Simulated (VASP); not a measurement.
# LaReN3 (Pm-3m) in VASP: notebook, part 2 of 2

VASP 6.6.1.

## (4) Relaxation of cell and atoms, LDA, target pressure 5 GPa, at which the enthalpy is minimised

This run uses another cell than the first one, of 12.37 Å³/atom.

File INCAR:

```
PREC = Accurate
ENCUT = 600
EDIFF = 1E-7
ISMEAR = -1
SIGMA = 0.1
LREAL = False
LASPH = True
NELM = 200
ALGO = Normal
ISIF = 3
LWAVE = False
LCHARG = False
IBRION = 2
NSW = 50
EDIFFG = -0.01
PSTRESS = 50.0
GGA_COMPAT = False
NELMIN = 4
LMAXMIX = 6
```

File KPOINTS:

```
Automatic mesh
0
Gamma
  7 7 7
```

File POSCAR:

```
LaReN3
1.0
    3.9548900000      0.0000000000      0.0000000000
    0.0000000000      3.9548900000      0.0000000000
    0.0000000000      0.0000000000      3.9548900000
La Re N
1 1 3
Direct
    0.0000000000      0.0000000000      0.0000000000
    0.5000000000      0.5000000000      0.5000000000
    0.0000000000      0.5000000000      0.5000000000
    0.5000000000      0.0000000000      0.5000000000
    0.5000000000      0.5000000000      0.0000000000
```

Potentials or basis: VASP PAW LDA potentials, release 64 (La, Re, N).

On the command line:

```sh
$ cat potpaw_LDA.64/La/POTCAR potpaw_LDA.64/Re/POTCAR potpaw_LDA.64/N/POTCAR > POTCAR
$ mpirun -np 1 vasp_std > vasp.out
```

OUTCAR:

```text
PREC = Accurate
   ENCUT = 600
   EDIFF = 1E-7
   ISMEAR = -1
   LREAL = False
   LASPH = True
   NELM = 200
   ISIF = 3
   IBRION = 2
   NSW = 50
   EDIFFG = -0.01
   PSTRESS = 50.0
   NELMIN = 4

 ion  position               nearest neighbor table
   1  0.000  0.000  0.000-   2 3.43   2 3.43   2 3.43   2 3.43   2 3.43   2 3.43   2 3.43   2 3.43

   2  0.500  0.500  0.500-   3 1.98   4 1.98   5 1.98   5 1.98   4 1.98   3 1.98   1 3.43   1 3.43
                             1 3.43   1 3.43   1 3.43   1 3.43   1 3.43   1 3.43
   3  0.000  0.500  0.500-   2 1.98   2 1.98
   4  0.500  0.000  0.500-   2 1.98   2 1.98
   5  0.500  0.500  0.000-   2 1.98   2 1.98

  LATTYP: Found a simple cubic cell.
 ALAT       =     3.9548900000

  Lattice vectors:

 A1 = (   3.9548900000,   0.0000000000,   0.0000000000)
 A2 = (   0.0000000000,   3.9548900000,   0.0000000000)
 A3 = (   0.0000000000,   0.0000000000,   3.9548900000)

Analysis of symmetry for initial positions (statically):
[... 221 lines left out ...]
 cond. band min:      11.5244064819   @ k =   0.2857   0.1429   0.0000
 fundamental gap:      0.8230785423
 Fermi energy:        10.7743401787

 k-point     1 :       0.0000    0.0000    0.0000
  band No.  band energies     occupation
      1     -20.8184      2.00000
      2      -5.9699      2.00000
      3      -4.6066      2.00000
      4      -4.6066      2.00000
      5      -4.6066      2.00000
      6      -4.5709      2.00000
[... 530 lines left out ...]
--------------------------------------- Ionic step        4  -------------------------------------------

 number of electron      33.0000004 magnetization

 Free energy of the ion-electron system (eV)
  ---------------------------------------------------
  ext. energy  EPLUGINS =         0.00000000
  ---------------------------------------------------
  free energy    TOTEN  =       -51.18700508 eV

  energy without entropy =      -51.15779239  energy(sigma->0) =      -51.17239873

 E-fermi :   9.2932     XC(G=0): -12.5945

 val. band max:        9.2020896380   @ k =   0.4286   0.1429   0.1429
 cond. band min:       9.9776716685   @ k =   0.2857   0.1429   0.0000
 fundamental gap:      0.7755820305
 Fermi energy:         9.2932111259

 k-point     1 :       0.0000    0.0000    0.0000
  band No.  band energies     occupation
      1     -22.4620      2.00000
      2      -6.8167      2.00000
      3      -6.1896      2.00000
      4      -6.1896      2.00000
      5      -6.1896      2.00000
      6      -5.3121      2.00000
[... 485 lines left out ...]
  energy  without entropy=      -51.1577923909  energy(sigma->0) =      -51.17239873

  enthalpy is  TOTEN    =       -49.3475363435 eV   P V=        1.8394687341

 reached required accuracy - stopping structural energy minimisation
```

Run time: 2.3 min. Hardware: 1 thread of Intel Xeon (Emerald Rapids), shared host; peak memory 0.19 GiB.

What came out:

* Free energy: -51.1870 eV
* Relaxed volume: 11.79 Å³/atom
* Relaxed cell: a = 3.892 Å, b = 3.892 Å, c = 3.892 Å, α = 90.00°, β = 90.00°, γ = 90.00°
* Space group after relaxing (to 0.1 Å): Pm-3m (No. 221)
* Energy change on relaxing (the run minimises the enthalpy): -7.8 meV/atom
* Ionic steps: 4
* Pressure after relaxing: 4.9 GPa
* Band gap on the k mesh: zero (an odd number of electrons rules out a gap without spin polarisation)

Step by step:
```
step  energy change (eV)  largest force (eV/Å)  pressure (GPa)  volume (Å³)
   1              0.0000                0.0000           -8.59        61.86
   2              0.8672                0.0000           47.22        52.93
   3             -0.0416                0.0000            4.42        59.04
   4             -0.0389                0.0000            4.92        58.94
```

Final structure:
```
CELL_PARAMETERS angstrom
3.89174 0.00000 0.00000
0.00000 3.89174 0.00000
0.00000 0.00000 3.89174
ATOMIC_POSITIONS crystal
La 0.00000 0.00000 0.00000
Re 0.50000 0.50000 0.50000
N 0.00000 0.50000 0.50000
N 0.50000 0.00000 0.50000
N 0.50000 0.50000 0.00000
```

Levels at points of the mesh, in eV from the Fermi level:
| k point | band 13 | band 14 | band 15 | band 16 | band 17 | band 18 | band 19 | band 20 |
| --- | --- | --- | --- | --- | --- | --- | --- | --- |
| (0.00, 0.00, 0.00) | -2.48 | -2.23 | -2.23 | -2.23 | -0.44 | -0.44 | -0.44 | 1.34 |

Caveat: the cell is relaxed towards a set pressure, so the run minimises the enthalpy, not the energy; spin-orbit coupling is left out, which moves the levels of the heavy elements; an odd number of electrons without spin polarisation forces a metal; a magnetic or distorted state may lie lower.

## (5) The runs side by side

| task | cell | gap on the mesh (eV) | pressure (GPa) |
| --- | --- | --- | --- |
| single point | a = 3.899 Å, 5 atoms | none | 3.2 |
| single point | a = 3.890 Å, 5 atoms | none | 5.3 |
| relaxation of cell and atoms | relaxed to 5 GPa from a = 3.955 Å, 5 atoms | none | 4.9 |

Alike in all rows: level LDA; potentials or basis VASP PAW LDA potentials, release 64 (La, Re, N); no spin polarisation; k mesh 7 × 7 × 7; cutoff (eV) 600; smearing fermi-dirac 0.1 eV.

Caveats: spin-orbit coupling is left out, which moves the levels of the heavy elements; an odd number of electrons without spin polarisation forces a metal; a magnetic or distorted state may lie lower; the cell stands under pressure (at least some runs); the cell is relaxed towards a set pressure, so the run minimises the enthalpy, not the energy (at least some runs).

Absolute energies hang on the potentials; compare differences alone.

The gap in the log of VASP goes by the Fermi energy; the results here count the filled bands.